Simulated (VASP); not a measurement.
# C (I4_1/amd) in VASP: single point with LDA

Aim: the single point of C with LDA.

All numbers are computed with VASP 6.6.1; they aren't measurements. Logs are shortened: lines on timing, memory, paths and dates and some standing lists are left out, and cuts for length are marked.

## 1. The cell of the first run

Symmetry: I4_1/amd, No. 141, tetragonal system. The conventional cell has a = 2.516 Å, b = 2.516 Å, c = 3.645 Å, α = 90.00°, β = 90.00°, γ = 90.00°. C (site symmetry -4m2) has 4 C at 1.55 Å within 2.1 Å.

## 2. Single point, LDA (5.77 Å³/atom)

File INCAR:

```
SYSTEM = C
PREC = Accurate ; ENCUT = 1300
EDIFF = 1E-6 ; ISMEAR = 0
SIGMA = 0.05 ; LREAL = .False.
LASPH = .True. ; NELM = 120
ALGO = Normal ; ISIF = 2
LWAVE = .False. ; LCHARG = .True.
GGA = CA ; LELF = .True.
LVHAR = .True. ; NBANDS = 11
GGA_COMPAT = .False.
```

File KPOINTS:

```
Automatic mesh
0
Gamma
  12 12 12
  0 0 0
```

File POSCAR:

```
C
1.0
    0.0000000000      1.7792436087      1.8226571528
    1.7792436087      0.0000000000      1.8226571528
    1.7792436087      1.7792436087      0.0000000000
C
2
Direct
    0.5000000000      0.5000000000      0.5000000000
    0.7500000000      0.7500000000      0.7500000000
```

Potentials or basis: VASP PAW LDA potentials, release 64 (C_h).

The run is started by

```bash
> cat potpaw_LDA.64/C_h/POTCAR > POTCAR
> mpirun -np 1 vasp_std > vasp.out
```

OUTCAR:

```text
SYSTEM = C
   PREC = Accurate
   ENCUT = 1300
   EDIFF = 1E-6
   ISMEAR = 0
   LREAL = .False.
   LASPH = .True.
   NELM = 120
   ISIF = 2
   GGA = CA

 ion  position               nearest neighbor table
   1  0.500  0.500  0.500-
   2  0.750  0.750  0.750-

  LATTYP: Found a body centered tetragonal cell.
 ALAT       =     2.5162304422
 C/A-ratio  =     1.4487203733

  Lattice vectors:

 A1 = (  -1.7792436087,   0.0000000000,   1.8226571528)
 A2 = (   1.7792436087,   0.0000000000,   1.8226571528)
 A3 = (   0.0000000000,   1.7792436087,  -1.8226571528)

Analysis of symmetry for initial positions (statically):
=====================================================================
 Subroutine PRICEL returns:
 Original cell was already a primitive cell.

 Routine SETGRP: Setting up the symmetry group for a
 body centered tetragonal supercell.

 Subroutine GETGRP returns: Found 16 space group operations
 (whereof  8 operations were pure point group operations)
 out of a pool of 16 trial point group operations.

The static configuration has the point symmetry D_2d.
 The point group associated with its full space group is D_4h.

Analysis of symmetry for dynamics (positions and initial velocities):
=====================================================================
 Subroutine PRICEL returns:
 Original cell was already a primitive cell.

 Routine SETGRP: Setting up the symmetry group for a
 body centered tetragonal supercell.

 Subroutine GETGRP returns: Found 16 space group operations
 (whereof  8 operations were pure point group operations)
 out of a pool of 16 trial point group operations.

The dynamic configuration has the point symmetry D_2d.
 The point group associated with its full space group is D_4h.

 Subroutine INISYM returns: Found 16 space group operations
 (whereof  8 operations are pure point group operations),
 and found     1 'primitive' translations

----------------------------------------------------------------------------------------

                                     Primitive cell

  volume of cell :      11.5400

  direct lattice vectors                    reciprocal lattice vectors
     0.000000000  1.779243609  1.822657153    -0.281018292  0.281018292  0.274324768
     1.779243609  0.000000000  1.822657153     0.281018292 -0.281018292  0.274324768
     1.779243609  1.779243609  0.000000000     0.281018292  0.281018292 -0.274324768

  length of vectors
     2.547113448  2.547113448  2.516230442     0.482904379  0.482904379  0.482904379

  position of ions in fractional coordinates (direct lattice)
     0.500000000  0.500000000  0.500000000
     0.750000000  0.750000000  0.750000000

  ion indices of the primitive-cell ions
   primitive index   ion index
                 1           1
                 2           2

----------------------------------------------------------------------------------------

 KPOINTS: Automatic mesh

Automatic generation of k-mesh.
 Grid dimensions read from file:
 generate k-points for:   12   12   12

 Generating k-lattice:

  Cartesian coordinates                     Fractional coordinates (reciprocal lattice)
    -0.023418191  0.023418191  0.022860397     0.083333333 -0.000000000  0.000000000
     0.023418191 -0.023418191  0.022860397    -0.000000000  0.083333333  0.000000000
     0.023418191  0.023418191 -0.022860397     0.000000000  0.000000000  0.083333333

  Length of vectors
     0.040242032  0.040242032  0.040242032

  Shift w.r.t. Gamma in fractional coordinates (k-lattice)
     0.000000000  0.000000000  0.000000000

 Subroutine IBZKPT returns following result:
 ===========================================

 Found    163 irreducible k-points:

 Following reciprocal coordinates:
            Coordinates               Weight
  0.000000  0.000000  0.000000      1.000000
  0.083333  0.000000  0.000000      8.000000
  0.166667  0.000000  0.000000      8.000000
  0.250000  0.000000  0.000000      8.000000
  0.333333  0.000000  0.000000      8.000000
  0.416667  0.000000  0.000000      8.000000
[... 16 lines left out ...]
  0.500000  0.166667  0.000000      8.000000
 -0.416667  0.166667  0.000000      8.000000
 [... further k-points ...]
   k-points           NKPTS =    163   k-points in BZ     NKDIM =    163   number of bands    NBANDS=     11
   number of dos      NEDOS =    301   number of ions     NIONS =      2
   total plane-waves  NPLWV =  27000
   dimension x,y,z NGX =    30 NGY =   30 NGZ =   30
   dimension x,y,z NGXF=    60 NGYF=   60 NGZF=   60
   ions per type =               2
   NGX,Y,Z   is equivalent  to a cutoff of  19.58, 19.58, 19.82 a.u.
   NGXF,Y,Z  is equivalent  to a cutoff of  39.16, 39.16, 39.64 a.u.
 SYSTEM =  C
   PREC   = accura    normal or accurate (medium, high low for compatibility)
   ISTART =      0    job   : 0-new  1-cont  2-samecut
   ICHARG =      2    charge: 1-file 2-atom 10-const
   ISPIN  =      1    spin polarized calculation?
   LNONCOLLINEAR =      F non collinear calculations
   LSORBIT =      F    spin-orbit coupling
   LASPH  =      T    aspherical Exc in radial PAW
   ENCUT  = 1300.0 eV  95.55 Ry    9.77 a.u.   7.49  7.49  7.40*2*pi/ulx,y,z
   NELM   =    120;   NELMIN=  2; NELMDL= -5     # of ELM steps
   EDIFF  = 0.1E-05   stopping-criterion for ELM
   LREAL  =      F    real-space projection
   EDIFFG = 0.1E-04   stopping-criterion for IOM
   NSW    =      0    number of steps for IOM
   IBRION =     -1    ionic relax: 0-MD 1-quasi-New 2-CG
   NFREE  =      0    steps in history (QN), initial steepest desc. (CG)
   ISIF   =      2    stress and relaxation
   ISYM   =      2    0-nonsym 1-usesym 2-fastsym
   POTIM  = 0.5000    time-step for ionic-motion
   TEBEG  =    0.0;   TEEND  =   0.0 temperature during run
   PSTRESS=    0.0 pullay stress
   NELECT =       8.0000    total number of electrons
   NUPDOWN=      -1.0000    fix difference up-down
   EMIN   =  10.00;   EMAX   =-10.00  energy-range for DOS
   EFERMI =   0.00;   METHOD = LEGACY
   ISMEAR =     0;   SIGMA  =   0.05  broadening in eV -4-tet -1-fermi 0-gaus
   EFERMI_NEDOS =   21; number of points for ismear=-14 and -15
   IALGO  =     38    algorithm
   IMIX   =      4    mixing-type and parameters
     AMIX     =   0.40;   BMIX     =  1.00
     AMIX_MAG =   1.60;   BMIX_MAG =  1.00
  volume/ion in A,a.u.               =       5.77        38.94
  Fermi-wavevector in a.u.,A,eV,Ry     =   1.448893  2.738010 28.562575  2.099290
  Thomas-Fermi vector in A             =   2.566682
   LORBIT       =      0    0 simple, 1 ext, 2 COOP (PROOUT), +10 PAW based schemes
   GGA     = CA    functional components
   LHFCALC =     F    Hartree Fock is set to
   AEXX    =    0.0000 exact exchange contribution
   IVDW    =     0    specifies the selected vdW correction
   LEPSILON=     F    determine dielectric tensor
   LRPA    =     F    only Hartree local field effects (RPA)
 non-spin polarized calculation
 Gauss-broadening in eV      SIGMA  =   0.05
  energy-cutoff  :     1300.00
  volume of cell :       11.54
 maximum number of plane-waves:      1263
 NGX is ok and might be reduce to    30

 number of electron       8.0000000 magnetization

 Free energy of the ion-electron system (eV)
  ---------------------------------------------------
  ext. energy  EPLUGINS =         0.00000000
  ---------------------------------------------------
  free energy    TOTEN  =       -20.22399944 eV

  energy without entropy =      -20.22399944  energy(sigma->0) =      -20.22399944

 E-fermi :  10.9902     XC(G=0): -13.5655

 val. band max:       10.7201603499   @ k =   0.0000   0.0000   0.0000
 cond. band min:      14.5021078131   @ k =   0.3333   0.0000   0.3333
 fundamental gap:      3.7819474632
 Fermi energy:        10.9902115931

 k-point     1 :       0.0000    0.0000    0.0000
  band No.  band energies     occupation
      1     -10.4948      2.00000
      2      10.3523      2.00000
      3      10.7202      2.00000
      4      10.7202      2.00000
      5      16.0009      0.00000
      6      16.0009      0.00000
      7      16.2919      0.00000
      8      23.7468      0.00000
      9      29.3861      0.00000
     10      36.3160      0.00000
     11      36.8612      0.00000

 k-point     2 :       0.0833    0.0000    0.0000
  band No.  band energies     occupation
      1     -10.3049      2.00000
      2       9.3753      2.00000
      3      10.1816      2.00000
      4      10.4103      2.00000
      5      16.4199      0.00000
      6      16.4979      0.00000
      7      16.8943      0.00000
      8      23.8924      0.00000
      9      29.6937      0.00000
     10      34.2232      0.00000
     11      35.2507      0.00000

 k-point     3 :       0.1667    0.0000    0.0000
  band No.  band energies     occupation
      1      -9.7375      2.00000
      2       6.9234      2.00000
      3       9.4541      2.00000
      4       9.7419      2.00000
      5      17.3393      0.00000
      6      17.3541      0.00000
      7      17.9819      0.00000
      8      24.3106      0.00000
      9      30.3327      0.00000
     10      32.7955      0.00000
     11      33.5473      0.00000

 k-point     4 :       0.2500    0.0000    0.0000
  band No.  band energies     occupation
      1      -8.8005      2.00000
      2       4.1438      2.00000
      3       8.7175      2.00000
      4       9.0578      2.00000
      5      18.0736      0.00000
      6      18.2240      0.00000
      7      18.8101      0.00000
      8      24.8998      0.00000
      9      30.7336      0.00000
     10      32.5697      0.00000
     11      32.9809      0.00000

 k-point     5 :       0.3333    0.0000    0.0000
  band No.  band energies     occupation
      1      -7.5138      2.00000
      2       1.4094      2.00000
      3       8.1305      2.00000
      4       8.5182      2.00000
      5      18.4440      0.00000
      6      18.7629      0.00000
      7      19.3049      0.00000
      8      25.4474      0.00000
      9      30.9710      0.00000
     10      33.5132      0.00000
     11      33.6233      0.00000
[... 211 lines left out ...]
 k-point    21 :       0.3333    0.1667    0.0000
  band No.  band energies     occupation
      1      -7.8129      2.00000
      2       3.5886      2.00000
      3       7.0217      2.00000
      4       7.0286      2.00000
      5      16.8096      0.00000
      6      21.0546      0.00000
      7      21.2228      0.00000
      8      22.3129      0.00000
      9      30.7262      0.00000
     10      31.5172      0.00000
     11      37.5186      0.00000

 k-point    22 :       0.4167    0.1667    0.0000
  band No.  band energies     occupation
      1      -6.4463      2.00000
      2       1.0917      2.00000
      3       6.1624      2.00000
      4       6.8270      2.00000
      5      17.4360      0.00000
      6      21.3581      0.00000
      7      21.4053      0.00000
      8      23.2721      0.00000
      9      30.9682      0.00000
     10      32.2415      0.00000
     11      37.6575      0.00000

 k-point    23 :       0.5000    0.1667    0.0000
  band No.  band energies     occupation
      1      -4.8698      2.00000
      2      -1.1411      2.00000
      3       5.4509      2.00000
      4       6.9289      2.00000
      5      17.8502      0.00000
      6      21.1615      0.00000
      7      21.4560      0.00000
      8      24.8012      0.00000
      9      30.1359      0.00000
     10      33.6250      0.00000
     11      36.7875      0.00000

 k-point    24 :      -0.4167    0.1667    0.0000
  band No.  band energies     occupation
      1      -4.3267      2.00000
      2      -1.7865      2.00000
      3       4.9880      2.00000
      4       7.3103      2.00000
      5      18.3072      0.00000
      6      20.6656      0.00000
      7      21.4022      0.00000
      8      25.6960      0.00000
      9      29.6855      0.00000
     10      34.4530      0.00000
     11      34.5010      0.00000

 [... further k-points ...]

------------------------ aborting loop because EDIFF is reached ----------------------------------------

  FORCE on cell =-STRESS in cart. coord.  units (eV):
  Direction    XX          YY          ZZ          XY          YZ          ZX
  --------------------------------------------------------------------------------------
  -------------------------------------------------------------------------------------
  Total       -0.8465365     -0.8465365     -2.4630821      0.0000000      0.0000000      0.0000000
  in kB     -117.5304649   -117.5304649   -341.9665815      0.0000000      0.0000000      0.0000000
  external PRESSURE =    -192.3425038 kB  Pullay stress =       0.0000000 kB

 VOLUME and BASIS-vectors are now :
 -----------------------------------------------------------------------------
  energy-cutoff  :     1300.00
  volume of cell :       11.54
      direct lattice vectors                 reciprocal lattice vectors
     0.000000000  1.779243609  1.822657153    -0.281018292  0.281018292  0.274324768
     1.779243609  0.000000000  1.822657153     0.281018292 -0.281018292  0.274324768
     1.779243609  1.779243609  0.000000000     0.281018292  0.281018292 -0.274324768

 POSITION                                       TOTAL-FORCE (eV/Angst)
 -----------------------------------------------------------------------------------
      1.77924      1.77924      1.82266         0.000000      0.000000      0.000000
      2.66887      2.66887      2.73399        -0.000000     -0.000000     -0.000000
 -----------------------------------------------------------------------------------
    total drift:                                0.000000     -0.000000     -0.000000

  FREE ENERGIE OF THE ION-ELECTRON SYSTEM (eV)
  ---------------------------------------------------
  free  energy   TOTEN  =       -20.2239994369 eV

  energy  without entropy=      -20.2239994369  energy(sigma->0) =      -20.22399944
```

Run time: 37 s. Hardware: 1 thread of Intel Xeon Platinum 8488C (Sapphire Rapids), shared host; peak memory 0.18 GiB.

What came out:

```yaml
Free_energy: -20.2240 eV
Pressure: -19.2 GPa
Band_gap_on_the_k_mesh: 3.78 eV (least direct gap 5.28 eV)
```

Caveat: the stress differs along the axes, from -34 to -12 GPa.
